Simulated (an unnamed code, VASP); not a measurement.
Two plane-wave programs on ZnSe

```xyz
2
Lattice="0.0465 2.8497 2.8497 2.8497 0.0465 2.8497 2.8497 2.8497 0.0465" Properties=species:S:1:pos:R:3 pbc="T T T"
Zn    0.0079    0.0079    0.0079
Se    1.4286    1.4286    1.4286
```

Change from the starting cell: strained cell.

Alike in both runs: functional PBEsol; k mesh 9 × 9 × 9; occupations gaussian, width 0.02 eV; no spin polarisation.

The unnamed code relaxed the structure, and its values are those at the end. VASP's run is a single point on that final structure, the one shown.

|  | VASP | unnamed code |
| --- | --- | --- |
| version | VASP 6.6.1 | unnamed code |
| potentials or method | VASP PAW PBE potentials, release 64 (Zn, Se), cutoff 500 eV | scalar-relativistic, plane waves, PAW |
| valence electrons in the cell | 18 | 28 |

|  | VASP | unnamed code | unnamed code less VASP |
| --- | --- | --- | --- |
| gap on the k mesh at the Fermi level (eV) | 1.14 | 1.14 | -0.002 |
| least direct gap on the mesh (eV) | 1.14 | 1.14 | -0.002 |
| pressure (GPa) | -0.4 | -0.7 | -0.25 |

VASP's potentials were made for PBE, not for PBEsol. VASP's potentials hold 18 valence electrons a cell and the unnamed code's 28, so a difference there can come from the potentials and not from the codes. The unnamed code's warnings: stress scf threshold loose.

How long it took:

|  | unnamed code | VASP |
| --- | --- | --- |
| wall time | 4.2 s | not given |
| run on | 4 threads | 1 core |
| processor | Intel Xeon Platinum 8488C (Sapphire Rapids) | Intel Xeon 8259CL |
| launch command | `dft run input.yaml --threads 4 --pin off --max-ram 8192MiB --backend cpu --events-out ev --progress --plain --runs-dir out` | `mpirun -np 1 vasp_std > vasp.out` |

Each run was timed once on a host shared with other jobs, which can slow it. The unnamed code's time covers its whole relaxation, of 2 steps. The unnamed code was a development build.
